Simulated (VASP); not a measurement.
# TaSi2 (P6_422) in VASP: single point with LDA

Aim: the single point of TaSi2 with LDA.

All numbers are computed with VASP 6.6.1; they aren't measurements. Logs are shortened: lines on timing, memory, paths and dates and some standing lists are left out, and cuts for length are marked.

## 1. The cell of the first run

It takes space group P6_422 (No. 181, hexagonal). The conventional cell has a = 4.784 Å, b = 4.784 Å, c = 6.553 Å, α = 90.00°, β = 90.00°, γ = 120.00°. Ta (site symmetry 222) has 10 Si at 2.60 to 2.82 Å and 4 Ta at 3.24 Å within 3.4 Å. Within 3.4 Å of Si (site symmetry 2) lie 9 Si at 2.55 to 3.32 Å and 5 Ta at 2.60 to 2.82 Å.

## 2. Single point, LDA

The input, INCAR:

```
SYSTEM = TaSi2
ALGO = Normal
EDIFF = 1E-6
ENCUT = 500
GGA_COMPAT = .False.
ISIF = 2
ISMEAR = 0
LASPH = .True.
LCHARG = .False.
LREAL = .False.
LWAVE = .False.
NBANDS = 38
NELM = 120
PREC = Accurate
SIGMA = 0.1
```

The input, KPOINTS:

```
k-points
0
Gamma
  9 9 6
  0 0 0
```

The input, POSCAR:

```
TaSi2
1.0
    4.7837907739      0.0000000029      0.0000000000
   -2.3918953895      4.1428843352      0.0000000000
    0.0000000000      0.0000000000      6.5528055600
Ta Si
3 6
Direct
    0.0000000000      0.5000000000      0.3333333333
    0.5000000000      0.5000000000      0.6666666667
    0.5000000000      0.0000000000      0.0000000000
    0.8407654724      0.6815309449      0.0000000000
    0.1592345276      0.8407654724      0.6666666667
    0.6815309449      0.8407654724      0.3333333333
    0.1592345276      0.3184690551      0.0000000000
    0.8407654724      0.1592345276      0.6666666667
    0.3184690551      0.1592345276      0.3333333333
```

Potentials or basis: VASP PAW LDA potentials, release 64 (Ta_pv, Si).

Launch:

```console
$ cat potpaw_LDA.64/Ta_pv/POTCAR potpaw_LDA.64/Si/POTCAR > POTCAR
$ mpirun -np 1 vasp_std > vasp.out
```

OUTCAR:

```text
SYSTEM = TaSi2
   EDIFF = 1E-6
   ENCUT = 500
   ISIF = 2
   ISMEAR = 0
   LASPH = .True.
   LREAL = .False.
   NELM = 120
   PREC = Accurate

 ion  position               nearest neighbor table
   1  0.000  0.500  0.333-   4 2.60   7 2.60   5 2.60   8 2.60   6 2.73   9 2.73   9 2.73   6 2.73
                             6 2.82   9 2.82   3 3.24   3 3.24   2 3.24   2 3.24
   2  0.500  0.500  0.667-   4 2.60   7 2.60   6 2.60   9 2.60   5 2.73   8 2.73   5 2.73   8 2.73
                             8 2.82   5 2.82   3 3.24   3 3.24   1 3.24   1 3.24
   3  0.500  0.000  0.000-   5 2.60   8 2.60   6 2.60   9 2.60   4 2.73   7 2.73   7 2.73   4 2.73
                             7 2.82   4 2.82   1 3.24   1 3.24   2 3.24   2 3.24
   4  0.841  0.682  0.000-   6 2.55   5 2.55   2 2.60   1 2.60   7 2.64   3 2.73   3 2.73   3 2.82
                             7 2.83   7 2.83
   5  0.159  0.841  0.667-   4 2.55   9 2.55   3 2.60   1 2.60   8 2.64   2 2.73   2 2.73   2 2.82
                             8 2.83   8 2.83
   6  0.682  0.841  0.333-   4 2.55   8 2.55   3 2.60   2 2.60   9 2.64   1 2.73   1 2.73   1 2.82
                             9 2.83   9 2.83
   7  0.159  0.318  0.000-   9 2.55   8 2.55   2 2.60   1 2.60   4 2.64   3 2.73   3 2.73   3 2.82
                             4 2.83   4 2.83
   8  0.841  0.159  0.667-   7 2.55   6 2.55   3 2.60   1 2.60   5 2.64   2 2.73   2 2.73   2 2.82
                             5 2.83   5 2.83
   9  0.318  0.159  0.333-   7 2.55   5 2.55   3 2.60   2 2.60   6 2.64   1 2.73   1 2.73   1 2.82
                             6 2.83   6 2.83

  LATTYP: Found a hexagonal cell.
 ALAT       =     4.7837907739
 C/A-ratio  =     1.3697935110

  Lattice vectors:

 A1 = (   4.7837907739,   0.0000000029,   0.0000000000)
 A2 = (  -2.3918953895,   4.1428843352,   0.0000000000)
 A3 = (   0.0000000000,   0.0000000000,   6.5528055600)

Analysis of symmetry for initial positions (statically):
=====================================================================
 Subroutine PRICEL returns:
 Original cell was already a primitive cell.

 Routine SETGRP: Setting up the symmetry group for a
 hexagonal supercell.

 Subroutine GETGRP returns: Found 12 space group operations
 (whereof  4 operations were pure point group operations)
 out of a pool of 24 trial point group operations.

The static configuration has the point symmetry D_2 .
 The point group associated with its full space group is D_6 .

Analysis of symmetry for dynamics (positions and initial velocities):
=====================================================================
 Subroutine PRICEL returns:
 Original cell was already a primitive cell.

 Routine SETGRP: Setting up the symmetry group for a
 hexagonal supercell.

 Subroutine GETGRP returns: Found 12 space group operations
 (whereof  4 operations were pure point group operations)
 out of a pool of 24 trial point group operations.

The dynamic configuration has the point symmetry D_2 .
 The point group associated with its full space group is D_6 .

 Subroutine INISYM returns: Found 12 space group operations
 (whereof  4 operations are pure point group operations),
 and found     1 'primitive' translations

----------------------------------------------------------------------------------------

                                     Primitive cell

  volume of cell :     129.8680

  direct lattice vectors                    reciprocal lattice vectors
     4.783790774  0.000000003  0.000000000     0.209039242  0.120688863  0.000000000
    -2.391895390  4.142884335  0.000000000    -0.000000000  0.241377726  0.000000000
     0.000000000  0.000000000  6.552805560     0.000000000  0.000000000  0.152606390

  length of vectors
     4.783790774  4.783790774  6.552805560     0.241377726  0.241377726  0.152606390

  position of ions in fractional coordinates (direct lattice)
     1.000000000  0.500000000  0.333333333
     0.500000000  0.500000000  0.666666667
     0.500000000  1.000000000  0.000000000
     0.840765472  0.681530945  0.000000000
     0.159234528  0.840765472  0.666666667
     0.681530945  0.840765472  0.333333333
     0.159234528  0.318469055  0.000000000
     0.840765472  0.159234528  0.666666667
     0.318469055  0.159234528  0.333333333

  ion indices of the primitive-cell ions
   primitive index   ion index
                 1           1
                 2           2
                 3           3
                 4           4
                 5           5
                 6           6
                 7           7
                 8           8
                 9           9

----------------------------------------------------------------------------------------

 KPOINTS: k-points

Automatic generation of k-mesh.
 Grid dimensions read from file:
 generate k-points for:    9    9    6

 Generating k-lattice:

  Cartesian coordinates                     Fractional coordinates (reciprocal lattice)
     0.023226582  0.013409874  0.000000000     0.111111111 -0.000000000  0.000000000
    -0.000000000  0.026819747  0.000000000    -0.000000000  0.111111111  0.000000000
     0.000000000  0.000000000  0.025434398     0.000000000  0.000000000  0.166666667

  Length of vectors
     0.026819747  0.026819747  0.025434398

  Shift w.r.t. Gamma in fractional coordinates (k-lattice)
     0.000000000  0.000000000  0.000000000

 Subroutine IBZKPT returns following result:
 ===========================================

 Found     48 irreducible k-points:

 Following reciprocal coordinates:
            Coordinates               Weight
  0.000000  0.000000  0.000000      1.000000
  0.111111  0.000000  0.000000      6.000000
  0.222222  0.000000  0.000000      6.000000
  0.333333  0.000000  0.000000      6.000000
  0.444444  0.000000  0.000000      6.000000
  0.111111  0.111111  0.000000      6.000000
[... 16 lines left out ...]
  0.333333  0.222222  0.166667     24.000000
  0.333333  0.333333  0.166667      4.000000
 [... further k-points ...]
   k-points           NKPTS =     48   k-points in BZ     NKDIM =     48   number of bands    NBANDS=     38
   number of dos      NEDOS =    301   number of ions     NIONS =      9
   total plane-waves  NPLWV =  62208
   dimension x,y,z NGX =    36 NGY =   36 NGZ =   48
   dimension x,y,z NGXF=    72 NGYF=   72 NGZF=   96
   ions per type =               3   6
   NGX,Y,Z   is equivalent  to a cutoff of  12.51, 12.51, 12.18 a.u.
   NGXF,Y,Z  is equivalent  to a cutoff of  25.02, 25.02, 24.36 a.u.
 SYSTEM =  TaSi2
   PREC   = accura    normal or accurate (medium, high low for compatibility)
   ISTART =      0    job   : 0-new  1-cont  2-samecut
   ICHARG =      2    charge: 1-file 2-atom 10-const
   ISPIN  =      1    spin polarized calculation?
   LNONCOLLINEAR =      F non collinear calculations
   LSORBIT =      F    spin-orbit coupling
   LASPH  =      T    aspherical Exc in radial PAW
   ENCUT  =  500.0 eV  36.75 Ry    6.06 a.u.   8.72  8.72 11.95*2*pi/ulx,y,z
   NELM   =    120;   NELMIN=  2; NELMDL= -5     # of ELM steps
   EDIFF  = 0.1E-05   stopping-criterion for ELM
   LREAL  =      F    real-space projection
   EDIFFG = 0.1E-04   stopping-criterion for IOM
   NSW    =      0    number of steps for IOM
   IBRION =     -1    ionic relax: 0-MD 1-quasi-New 2-CG
   NFREE  =      0    steps in history (QN), initial steepest desc. (CG)
   ISIF   =      2    stress and relaxation
   ISYM   =      2    0-nonsym 1-usesym 2-fastsym
   POTIM  = 0.5000    time-step for ionic-motion
   TEBEG  =    0.0;   TEEND  =   0.0 temperature during run
   PSTRESS=    0.0 pullay stress
   NELECT =      57.0000    total number of electrons
   NUPDOWN=      -1.0000    fix difference up-down
   EMIN   =  10.00;   EMAX   =-10.00  energy-range for DOS
   EFERMI =   0.00;   METHOD = LEGACY
   ISMEAR =     0;   SIGMA  =   0.10  broadening in eV -4-tet -1-fermi 0-gaus
   EFERMI_NEDOS =   21; number of points for ismear=-14 and -15
   IALGO  =     38    algorithm
   IMIX   =      4    mixing-type and parameters
     AMIX     =   0.40;   BMIX     =  1.00
     AMIX_MAG =   1.60;   BMIX_MAG =  1.00
  volume/ion in A,a.u.               =      14.43        97.38
  Fermi-wavevector in a.u.,A,eV,Ry     =   1.244130  2.351064 21.059900  1.547859
  Thomas-Fermi vector in A             =   2.378410
   LORBIT       =      0    0 simple, 1 ext, 2 COOP (PROOUT), +10 PAW based schemes
   GGA     = CA    functional components
   LHFCALC =     F    Hartree Fock is set to
   AEXX    =    0.0000 exact exchange contribution
   IVDW    =     0    specifies the selected vdW correction
   LEPSILON=     F    determine dielectric tensor
   LRPA    =     F    only Hartree local field effects (RPA)
 non-spin polarized calculation
 Gauss-broadening in eV      SIGMA  =   0.10
  energy-cutoff  :      500.00
  volume of cell :      129.87
 maximum number of plane-waves:      3312
 NGX is ok and might be reduce to    36

 number of electron      57.0000006 magnetization

 Free energy of the ion-electron system (eV)
  ---------------------------------------------------
  ext. energy  EPLUGINS =         0.00000000
  ---------------------------------------------------
  free energy    TOTEN  =       -79.30246569 eV

  energy without entropy =      -79.27971629  energy(sigma->0) =      -79.29109099

 E-fermi :   9.3268     XC(G=0): -12.2019

 val. band max:        9.3054038514   @ k =   0.3333   0.1111   0.5000
 cond. band min:       9.3470705476   @ k =   0.4444   0.1111   0.1667
 fundamental gap:      0.0416666962
 Fermi energy:         9.3268147050

 k-point     1 :       0.0000    0.0000    0.0000
  band No.  band energies     occupation
      1     -24.8564      2.00000
      2     -24.8564      2.00000
      3     -24.8561      2.00000
      4     -24.7863      2.00000
      5     -24.7863      2.00000
      6     -24.6893      2.00000
[... 30 lines left out ...]
     37      13.2042      0.00000
     38      13.3731      0.00000
[... 941 lines left out ...]
     37      12.6146      0.00000
     38      12.9986      0.00000

 [... further k-points ...]

------------------------ aborting loop because EDIFF is reached ----------------------------------------

  FORCE on cell =-STRESS in cart. coord.  units (eV):
  Direction    XX          YY          ZZ          XY          YZ          ZX
  --------------------------------------------------------------------------------------
  -------------------------------------------------------------------------------------
  Total       -3.8830407     -3.8830407     -3.1839356      0.0000000      0.0000000      0.0000000
  in kB      -47.9049353    -47.9049353    -39.2801005      0.0000000      0.0000000      0.0000000
  external PRESSURE =     -45.0299903 kB  Pullay stress =       0.0000000 kB

 VOLUME and BASIS-vectors are now :
 -----------------------------------------------------------------------------
  energy-cutoff  :      500.00
  volume of cell :      129.87
      direct lattice vectors                 reciprocal lattice vectors
     4.783790774  0.000000003  0.000000000     0.209039242  0.120688863  0.000000000
    -2.391895390  4.142884335  0.000000000    -0.000000000  0.241377726  0.000000000
     0.000000000  0.000000000  6.552805560     0.000000000  0.000000000  0.152606390

 POSITION                                       TOTAL-FORCE (eV/Angst)
 -----------------------------------------------------------------------------------
     -1.19595      2.07144      2.18427         0.000000      0.000000      0.000000
      1.19595      2.07144      4.36854         0.000000      0.000000      0.000000
      2.39190      0.00000      0.00000         0.000000     -0.000000     -0.000000
      2.39190      2.82350      0.00000        -0.000000      0.006810     -0.000000
     -1.24928      3.48319      4.36854        -0.005897      0.003405     -0.000000
      1.24928      3.48319      2.18427         0.005897      0.003405     -0.000000
     -0.00000      1.31938      0.00000         0.000000     -0.006810     -0.000000
      3.64117      0.65969      4.36854         0.005897     -0.003405      0.000000
      1.14262      0.65969      2.18427        -0.005897     -0.003405      0.000000
 -----------------------------------------------------------------------------------
    total drift:                               -0.000000      0.000000     -0.000000

  FREE ENERGIE OF THE ION-ELECTRON SYSTEM (eV)
  ---------------------------------------------------
  free  energy   TOTEN  =       -79.3024656941 eV

  energy  without entropy=      -79.2797162905  energy(sigma->0) =      -79.29109099
```

Wall time 3.5 min (1 thread of Intel Xeon 8481C, shared host); peak memory 0.3 GiB.

What came out:

| Quantity | Value |
| --- | --- |
| Free energy | -79.3025 eV |
| Pressure | -4.5 GPa |
| Largest force | 0.007 eV/Å |
| Band gap on the k mesh | zero (an odd number of electrons rules out a gap without spin polarisation) |

Forces in eV/Å, atoms in the order of the input:
```
Ta   0.000  0.000  0.000
Ta   0.000  0.000  0.000
Ta   0.000  0.000  0.000
Si   0.000  0.007  0.000
Si  -0.006  0.003  0.000
Si   0.006  0.003  0.000
Si   0.000 -0.007  0.000
Si   0.006 -0.003  0.000
Si  -0.006 -0.003  0.000
```

Caveat: the cell stands under tension; spin-orbit coupling is left out, which moves the levels of the heavy elements; an odd number of electrons without spin polarisation forces a metal; a magnetic or distorted state may lie lower.

The gap in the log of VASP goes by the Fermi energy; the results here count the filled bands.